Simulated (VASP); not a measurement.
# Rh (Immm) in VASP: further runs, part 2 of 3

VASP 6.6.1. Earlier steps stand in the parts before.

## 3. Single point, r2SCAN (strain +0.0025 x Voigt [0, 0, 0, 1, 0, 0])

The input, POSCAR:

```
Rh
1.0
    0.0000000000      1.9039269375      1.9039269375
    1.9015500000      0.0023769375      1.9015500000
    1.9015500000      1.9015500000      0.0023769375
Rh
1
Direct
    0.0000000000      0.0000000000      0.0000000000
```

The input, INCAR.step1:

```
SYSTEM = Rh
PREC = Accurate ; ENCUT = 520
ISMEAR = 0 ; SIGMA = 0.15
LREAL = .FALSE. ; LASPH = .TRUE.
NELM = 80 ; NBANDS = 14
GGA = PE ; ALGO = Normal
EDIFF = 1E-4 ; LWAVE = .TRUE.
LCHARG = .FALSE.
```

The input, INCAR.step2:

```
SYSTEM = Rh
PREC = Accurate ; ENCUT = 520
EDIFF = 1E-6 ; ISMEAR = 0
SIGMA = 0.15 ; LREAL = .FALSE.
LASPH = .TRUE. ; NELM = 80
ALGO = Normal ; ISIF = 2
LWAVE = .FALSE. ; LCHARG = .FALSE.
METAGGA = R2SCAN ; LMIXTAU = .TRUE.
NBANDS = 14 ; ISTART = 1
```

The input, KPOINTS:

```
regular mesh
0
G
  22 22 22
  0 0 0
```

Potentials or basis: VASP PAW PBE potentials, release 64 (Rh_pv).

The run is started by

```
> cat potpaw_PBE.64/Rh_pv/POTCAR > POTCAR
> cp INCAR.step1 INCAR
> mpirun -np 1 vasp_std > vasp.out
> cp INCAR.step2 INCAR
> mpirun -np 1 vasp_std > vasp.out
```

OUTCAR:

```text
SYSTEM = Rh
   PREC = Accurate
   ENCUT = 520
   EDIFF = 1E-6
   ISMEAR = 0
   LREAL = .FALSE.
   LASPH = .TRUE.
   NELM = 80
   ISIF = 2
   METAGGA = R2SCAN
   ISTART = 1

 ion  position               nearest neighbor table
   1  0.000  0.000  0.000-

  LATTYP: Found a body centered orthorhombic cell.
 ALAT       =     2.6858363023
 B/A-ratio  =     1.0025031289
 C/A-ratio  =     1.4159835418

  Lattice vectors:

 A1 = (  -1.9015500000,   1.9015500000,   0.0023769375)
 A2 = (  -1.9015500000,  -1.9015500000,  -0.0023769375)
 A3 = (   1.9015500000,   0.0023769375,   1.9015500000)

Analysis of symmetry for initial positions (statically):
=====================================================================
 Subroutine PRICEL returns:
 Original cell was already a primitive cell.

 Routine SETGRP: Setting up the symmetry group for a
 body centered orthorhombic supercell.

 Subroutine GETGRP returns: Found  8 space group operations
 (whereof  8 operations were pure point group operations)
 out of a pool of  8 trial point group operations.

The static configuration has the point symmetry D_2h.

Analysis of symmetry for dynamics (positions and initial velocities):
=====================================================================
 Subroutine PRICEL returns:
 Original cell was already a primitive cell.

 Routine SETGRP: Setting up the symmetry group for a
 body centered orthorhombic supercell.

 Subroutine GETGRP returns: Found  8 space group operations
 (whereof  8 operations were pure point group operations)
 out of a pool of  8 trial point group operations.

The dynamic configuration has the point symmetry D_2h.

 Subroutine INISYM returns: Found  8 space group operations
 (whereof  8 operations are pure point group operations),
 and found     1 'primitive' translations

[... 118 lines left out ...]
   LHFCALC =     F    Hartree Fock is set to
   AEXX    =    0.0000 exact exchange contribution
   IVDW    =     0    specifies the selected vdW correction
   LEPSILON=     F    determine dielectric tensor
   LRPA    =     F    only Hartree local field effects (RPA)
 non-spin polarized calculation
 Gauss-broadening in eV      SIGMA  =   0.15
  energy-cutoff  :      520.00
  volume of cell :       13.75
 maximum number of plane-waves:       381
   NGX =  9   NGY =  9   NGZ =  9

 number of electron      15.0000007 magnetization

 Free energy of the ion-electron system (eV)
  ---------------------------------------------------
  ext. energy  EPLUGINS =         0.00000000
  ---------------------------------------------------
  free energy    TOTEN  =       -24.14455017 eV

  energy without entropy =      -24.13001400  energy(sigma->0) =      -24.13728208

 E-fermi :  11.7228     XC(G=0): -15.2033

 val. band max:       11.7226796211   @ k =   0.3636   0.0000  -0.0000
 cond. band min:      11.7242962141   @ k =   0.5000   0.3636   0.1364
 fundamental gap:      0.0016165931
 Fermi energy:        11.7227758803

 k-point     1 :       0.0000    0.0000    0.0000
  band No.  band energies     occupation
      1     -36.0589      2.00000
      2     -36.0583      2.00000
      3     -36.0578      2.00000
      4       3.5518      2.00000
      5       8.5426      2.00000
      6       8.5580      2.00000
      7       8.5739      2.00000
      8      10.6580      2.00000
      9      10.6580      2.00000
     10      28.4453      0.00000
     11      29.1143      0.00000
     12      34.1546      0.00000
     13      34.1963      0.00000
     14      34.2381      0.00000
[... 377 lines left out ...]
      1     -36.8355      2.00000
      2     -36.1762      2.00000
      3     -36.1694      2.00000
      4       5.4607      2.00000
      5       8.3941      2.00000
      6       8.5026      2.00000
      7      11.5350      1.92336
      8      12.3147      0.00000
      9      13.3965      0.00000
     10      20.8268      0.00000
     11      28.1313      0.00000
     12      29.1136      0.00000
     13      33.8390      0.00000
     14      33.8938      0.00000

 [... further k-points ...]

------------------------ aborting loop because EDIFF is reached ----------------------------------------

  FORCE on cell =-STRESS in cart. coord.  units (eV):
  Direction    XX          YY          ZZ          XY          YZ          ZX
  --------------------------------------------------------------------------------------
  -------------------------------------------------------------------------------------
  Total        0.0624187      0.0627152      0.0627152      0.0000000     -0.0432051      0.0000000
  in kB        7.2723163      7.3068637      7.3068637      0.0000000     -5.0337636      0.0000000
  external PRESSURE =       7.2953479 kB  Pullay stress =       0.0000000 kB

 VOLUME and BASIS-vectors are now :
 -----------------------------------------------------------------------------
  energy-cutoff  :      520.00
  volume of cell :       13.75
      direct lattice vectors                 reciprocal lattice vectors
     0.000000000  1.903926938  1.903926938    -0.262943388  0.262615119  0.262615119
     1.901550000  0.002376938  1.901550000     0.262943388 -0.263272479  0.263272479
     1.901550000  1.901550000  0.002376938     0.262943388  0.263272479 -0.263272479

 POSITION                                       TOTAL-FORCE (eV/Angst)
 -----------------------------------------------------------------------------------
      0.00000      0.00000      0.00000         0.000000      0.000000     -0.000000
 -----------------------------------------------------------------------------------
    total drift:                                0.000000     -0.000000      0.000000

  FREE ENERGIE OF THE ION-ELECTRON SYSTEM (eV)
  ---------------------------------------------------
  free  energy   TOTEN  =       -24.1445501720 eV

  energy  without entropy=      -24.1300139964  energy(sigma->0) =      -24.13728208
```

It took 17 min on 1 thread of Intel Xeon 8259CL, shared host; peak memory 0.36 GiB.

Results:

- Free energy: -24.1446 eV
- Pressure: 0.7 GPa
- Band gap on the k mesh: zero (an odd number of electrons rules out a gap without spin polarisation)

Caveat: the cell differs from its parent crystal (strain +0.0025 x Voigt [0, 0, 0, 1, 0, 0]); the PAW data sets were made with another functional, which shifts forces and pressure a little.

## 4. Single point, r2SCAN (strain -0.0100 x Voigt [0, 0, 0, 1, 0, 0])

The input, POSCAR:

```
Rh
1.0
    0.0000000000      1.8920422500      1.8920422500
    1.9015500000     -0.0095077500      1.9015500000
    1.9015500000      1.9015500000     -0.0095077500
Rh
1
Direct
    0.0000000000      0.0000000000      0.0000000000
```

The input, INCAR.step1:

```
PREC = Accurate
ENCUT = 520
ISMEAR = 0
SIGMA = 0.15
LREAL = False
LASPH = True
NELM = 100
NBANDS = 14
GGA = PE
ALGO = Normal
EDIFF = 1E-4
LWAVE = True
LCHARG = False
```

The input, INCAR.step2:

```
PREC = Accurate
ENCUT = 520
EDIFF = 1E-6
ISMEAR = 0
SIGMA = 0.15
LREAL = False
LASPH = True
NELM = 100
ALGO = Normal
ISIF = 2
LWAVE = False
LCHARG = False
METAGGA = R2SCAN
LMIXTAU = True
NBANDS = 14
ISTART = 1
```

The input, KPOINTS:

```
Automatic mesh
0
Gamma
  22 22 22
```

The run is started by

```
> cat potpaw_PBE.64/Rh_pv/POTCAR > POTCAR
> cp INCAR.step1 INCAR
> mpirun -np 1 vasp_std > vasp.out
> cp INCAR.step2 INCAR
> mpirun -np 1 vasp_std > vasp.out
```

It took 18 min on 1 thread of Intel Xeon 8259CL, shared host; peak memory 0.36 GiB.

It converged, with:

```
Free energy            : -24.1437 eV
Pressure               : 0.8 GPa
Band gap on the k mesh : zero (an odd number of electrons rules out a gap without spin polarisation)
```

Stress tensor (GPa, compression positive):
```
0.73 0.00 0.00
0.00 0.78 2.01
0.00 2.01 0.78
```

Levels at points of the mesh, in eV from the Fermi level:
```tsv
k point	band 3	band 4	band 5	band 6	band 7	band 8	band 9	band 10	band 11	band 12
(0.00, 0.00, 0.00)	-47.78	-8.17	-3.23	-3.17	-3.10	-1.06	-1.06	16.72	17.39	22.31
(0.50, 0.00, 0.00)	-47.89	-6.33	-3.34	-3.23	0.58	0.64	0.97	9.17	16.24	17.39
(0.00, 0.50, 0.00)	-47.88	-6.33	-3.33	-3.21	0.55	0.61	0.86	9.01	16.32	17.39
(0.50, 0.50, 0.00)	-48.07	-6.54	-6.17	0.52	1.05	1.06	3.49	12.88	14.01	14.01
(0.00, 0.50, 0.50)	-48.06	-6.54	-6.17	0.52	1.05	1.06	3.49	12.88	13.81	14.21
```

Caveat: the cell differs from its parent crystal (strain -0.0100 x Voigt [0, 0, 0, 1, 0, 0]); the PAW data sets were made with another functional, which shifts forces and pressure a little.

[end of part 2 of 3]
